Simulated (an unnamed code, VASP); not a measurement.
One calculation of ZnSnP2, two programs

```xyz
8
Lattice="-2.8532 2.8532 5.7196 2.8532 -2.8532 5.7196 2.8532 2.8532 -5.7196" Properties=species:S:1:pos:R:3 pbc="T T T"
Zn    0.0000    2.8532    2.8598
Zn    0.0000    0.0000    0.0000
Sn    2.8532    0.0000    2.8598
Sn    0.0000    0.0000    5.7196
P     1.3025    1.4266    1.4299
P    -1.4266    1.5506    4.2897
P     4.2798    1.3025   -1.4299
P     1.5506    1.4266    7.1496
```

Alike in both runs: task single point; functional r2SCAN; k mesh 6 × 6 × 6; no spin polarisation.

|  | VASP | unnamed code |
| --- | --- | --- |
| version | VASP 6.6.1 | unnamed code |
| potentials or method | VASP PAW PBE potentials, release 64 (Zn, Sn_d, P) | plane waves, PAW |
| plane-wave cutoff (eV) | 550 | 500 |
| occupations | gaussian, width 0.01 eV | fixed |
| valence electrons in the cell | 72 | 72 |

|  | VASP | unnamed code | unnamed code less VASP |
| --- | --- | --- | --- |
| gap on the k mesh at the Fermi level (eV) | 1.08 | 1.08 | -0.002 |
| pressure (GPa) | -2.2 | -2.1 | +0.12 |
| rms of the force components (eV/Å) | 0.034 | 0.028 | -0.0065 |

VASP's potentials were made for PBE, not for r2SCAN. Atom by atom the forces differ by 0.006 eV/Å (rms over components).

Time and hardware:

|  | VASP | unnamed code |
| --- | --- | --- |
| wall time | not given | 28 s |
| run on | 1 core | 2 threads |
| processor | virtual AMD Turin | Arm Neoverse V1 |
| launch command | `mpirun -np 1 vasp_std > vasp.out` | `dft run input.yaml --threads 2 --pin off --max-ram 3686MiB --backend cpu --events-out ev --progress --plain --runs-dir out` |

Each time is that of a single run on a host shared with other jobs, which can slow it. A run may also have computed things that aren't shown. The unnamed code was a development build. These times show the scale of the cost.
